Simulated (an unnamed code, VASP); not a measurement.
**TiO2: VASP beside the unnamed code**

Contents of INCAR:

```
SYSTEM = TiO2
ALGO = Normal ; EDIFF = 1E-7
EDIFFG = -0.04 ; ENCUT = 600
GGA = PE ; IBRION = 2
ISIF = 3 ; ISMEAR = 0
LASPH = .TRUE. ; LCHARG = .FALSE.
LREAL = .FALSE. ; LWAVE = .FALSE.
NELM = 100 ; NSW = 90
PREC = Accurate ; SIGMA = 0.1
```

The input KPOINTS:

```
k-points
0
G
  4 4 4
  0 0 0
```

File POSCAR:

```
TiO2
1.0
    4.5453495500      0.0000000000      0.0000000000
    0.0000000000      5.5196194400      0.0000000000
    0.0000000000      0.0000000000      4.9091968600
Ti O
4 8
Direct
    0.5000000000      0.6729909300      0.7500000000
    0.0000000000      0.8270090700      0.2500000000
    0.5000000000      0.3270090700      0.2500000000
    0.0000000000      0.1729909300      0.7500000000
    0.7285493800      0.6182753600      0.0813509200
    0.2285493800      0.8817246400      0.9186490800
    0.7714506200      0.8817246400      0.5813509200
    0.2714506200      0.6182753600      0.4186490800
    0.7285493800      0.3817246400      0.5813509200
    0.2285493800      0.1182753600      0.4186490800
    0.7714506200      0.1182753600      0.0813509200
    0.2714506200      0.3817246400      0.9186490800
```

Input for the unnamed code:

```yaml
crystal:
  lattice:
    - [4.54534955, 0.0, 0.0]
    - [0.0, 5.51961944, 0.0]
    - [0.0, 0.0, 4.90919686]
  atoms:
    - { symbol: Ti, position: [0.5, 0.67299093, 0.75] }
    - { symbol: Ti, position: [0.0, 0.82700907, 0.25] }
    - { symbol: Ti, position: [0.5, 0.32700907, 0.25] }
    - { symbol: Ti, position: [0.0, 0.17299093, 0.75] }
    - { symbol: O, position: [0.72854938, 0.61827536, 0.08135092] }
    - { symbol: O, position: [0.22854938, 0.88172464, 0.91864908] }
    - { symbol: O, position: [0.77145062, 0.88172464, 0.58135092] }
    - { symbol: O, position: [0.27145062, 0.61827536, 0.41864908] }
    - { symbol: O, position: [0.72854938, 0.38172464, 0.58135092] }
    - { symbol: O, position: [0.22854938, 0.11827536, 0.41864908] }
    - { symbol: O, position: [0.77145062, 0.11827536, 0.08135092] }
    - { symbol: O, position: [0.27145062, 0.38172464, 0.91864908] }
basis:
  ecutwfc: 420
kpoints:
  mp_grid: { grid: [4, 4, 4] }
hamiltonian:
  xc: pbe
scf:
  occupations: { method: gaussian, width: 0.1 }
  lower_state_search: "off"
output:
  forces: true
  stress: true
  eigenvalues: true
relax:
  adjacent_minimum: "off"
  f_tol: 0.04
  max_steps: 70
  cell: { stress_tol: 0.4 }
```

Alike in both runs: task relaxation of cell and atoms; functional PBE; k mesh 4 × 4 × 4; occupations gaussian, width 0.1 eV; no spin polarisation.

```csv
,VASP,unnamed code
version,VASP 6.6.1,unnamed code
potentials or method,"VASP PAW PBE potentials, release 64 (Ti_sv, O)","scalar-relativistic, plane waves, PAW"
plane-wave cutoff (eV),600,420
valence electrons in the cell,96,96
```

|  | VASP | unnamed code | unnamed code less VASP |
| --- | --- | --- | --- |
| gap on the k mesh at the Fermi level, each at its own relaxed structure (eV) | 2.57 | 2.62 | +0.057 |
| relaxed volume (Å³/atom) | 10.48 | 10.46 | -0.022 |
| relaxed length of the cell vector where the two differ most in proportion (Å) | 4.932 | 4.922 | -0.0104 |

How long it took:

- unnamed code: 63 s of wall time on 1 thread of an Arm Neoverse V2, started by `dft run input.yaml --threads 1 --pin off --max-ram 2560MiB --backend cpu --events-out ev --progress --plain --runs-dir out`.

Each time is that of a single run on a host shared with other jobs, which can slow it. The unnamed code's time covers its whole relaxation, of 6 steps. The unnamed code was a development build.
